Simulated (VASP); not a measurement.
Input of a VASP 6.6.1 run:

INCAR

```
SYSTEM = F
  PREC = Accurate
  ENCUT = 520
  EDIFF = 1E-6
  ISMEAR = -1
  SIGMA = 0.06122561905347299
  LREAL = .FALSE.
  LASPH = .TRUE.
  NELM = 80
  ALGO = Normal
  ISIF = 2
  LWAVE = .FALSE.
  LCHARG = .FALSE.
  GGA = PE
  NBANDS = 14
```

Contents of KPOINTS:

```
Automatic mesh
0
G
  38 38 38
  0 0 0
```

Contents of POSCAR:

```
F
1.0
    0.0000000000      2.4386116137      2.4386116137
    2.4386116137      0.0000000000      2.4386116137
    2.4386116137      2.4386116137      0.0000000000
F
2
Direct
    0.0000000000      0.0000000000      0.0000000000
    0.2500000000      0.2500000000      0.2500000000
```

Potentials or basis: VASP PAW PBE potentials, release 64 (F).

The run is started by

```console
$ cat potpaw_PBE.64/F/POTCAR > POTCAR
$ mpirun -np 1 vasp_std > vasp.out
```

(1) What does it give for the pressure?

(2) Predict the band gap on the k mesh.

## Answers

(1) -0.5 GPa.

(2) zero (bands 7 and 8 overlap by 0.96 eV).

Caveat: the nearest neighbours stand farther apart than a usual bond.

The PBE single point behind this (2 atoms in its input) needed 2.8 min (wall time) on one MPI rank of Intel Xeon 6975P-C (Granite Rapids). The host was shared with other jobs, which can slow a run.
